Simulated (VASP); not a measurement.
Write the native input for VASP 6.6.1 that does the following.

```
Task                   : single point
Functional             : PBE
Potentials or basis    : VASP PAW PBE potentials, release 64 (Fe)
Cutoff                 : 520 eV
k mesh                 : 9 × 12 × 14
Occupations            : fermi-dirac, width 0.1 eV
Spin                   : no spin polarisation
Dipole correction      : no
Further INCAR settings : ALGO = Normal; EDIFF = 1e-06; NBANDS = 15; ISYM = 0
```

The structure of Fe lies in POSCAR:

```
Fe
1.0
   -1.7975000000     -1.7975000000     -3.5950000000
    1.7975000000     -1.7975000000      0.0000000000
   -1.7975000000     -1.7975000000      0.0000000000
Fe
2
Direct
    0.0000000000      0.0000000000      0.0000000000
    0.5000000000      0.5000000000      0.0000000000
```

One way to write it, as run:

INCAR

```
  PREC = Accurate
  ENCUT = 520
  EDIFF = 1E-6
  ISMEAR = -1
  SIGMA = 0.1
  LREAL = F
  LASPH = T
  NELM = 60
  ALGO = Normal
  ISIF = 2
  LWAVE = F
  LCHARG = F
  GGA = PE
  NBANDS = 15
  ISYM = 0
```

KPOINTS

```
regular mesh
0
Gamma
  9 12 14
```

Potentials or basis: VASP PAW PBE potentials, release 64 (Fe).

Launch:

```sh
$ cat potpaw_PBE.64/Fe/POTCAR > POTCAR
$ mpirun -np 1 vasp_std > vasp.out
```

Results of the run:

```
Pressure               : -26.4 GPa
Band gap on the k mesh : zero (band 8 reaches 6.36 eV, above the bottom of band 9 at 5.06 eV)
```

Caveat: the run has no spin polarisation.

Run time: 2.3 min on 1 thread of AMD EPYC 9R45 96-Core Processor (Zen 5), with other jobs on the host, peak memory 0.3 GiB.
